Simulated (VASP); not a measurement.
# Si2W: single point with RPBE+D4

Crystal: Si2W.

```
CELL_PARAMETERS angstrom
-1.58077 1.58077 3.87209
1.58077 -1.58077 3.87209
1.58077 1.58077 -3.87209
ATOMIC_POSITIONS crystal
Si 0.33361 0.33361 0.00000
Si 0.66639 0.66639 0.00000
W 0.00000 0.00000 0.00000
```

- Program: VASP 6.6.1
- Task: single point
- Functional: RPBE
- Dispersion: D4
- Potentials or basis: VASP PAW PBE potentials, release 64 (Si, W_sv)
- Cutoff: 500 eV
- k mesh: 10 × 10 × 10
- Occupations: gaussian, width 0.05 eV
- Spin: no spin polarisation

```json
{
  "Pressure": "3.9 GPa",
  "Largest force": "0.010 eV/Å",
  "Band gap on the k mesh": "zero (bands 11 and 12 overlap by 1.43 eV)",
  "Dispersion energy per atom": "-1.146 eV"
}
```

Forces on the atoms (eV/Å):
```
Si   0.000  0.000 -0.010
Si   0.000  0.000  0.010
W    0.000  0.000  0.000
```

Stress tensor (GPa, compression positive):
```
3.99 0.00 0.00
0.00 3.99 0.00
0.00 0.00 3.72
```

Levels at points of the mesh, in eV from the Fermi level:
```csv
k point,band 8,band 9,band 10,band 11,band 12,band 13,band 14,band 15
"(0.00, 0.00, 0.00)",-3.55,-3.00,-3.00,0.68,2.64,3.02,3.26,3.26
"(0.50, 0.00, 0.00)",-5.04,-2.97,-2.90,-0.51,2.82,2.94,4.00,4.75
"(0.50, 0.50, 0.00)",-5.52,-5.25,-3.50,-1.77,2.86,3.22,3.38,3.95
"(0.50, 0.50, 0.50)",-2.77,-0.86,-0.86,-0.55,-0.55,0.88,4.57,5.49
```

Run time: 76 s on 1 thread of Intel Xeon 8481C, on a shared host, peak memory 0.24 GiB.

Caveat: the cell stands under pressure; the dispersion term is far too large for a dense solid, which distorts pressure and volume; the PAW data sets were made with another functional, which shifts forces and pressure a little; spin-orbit coupling is left out, which moves the levels of the heavy elements.
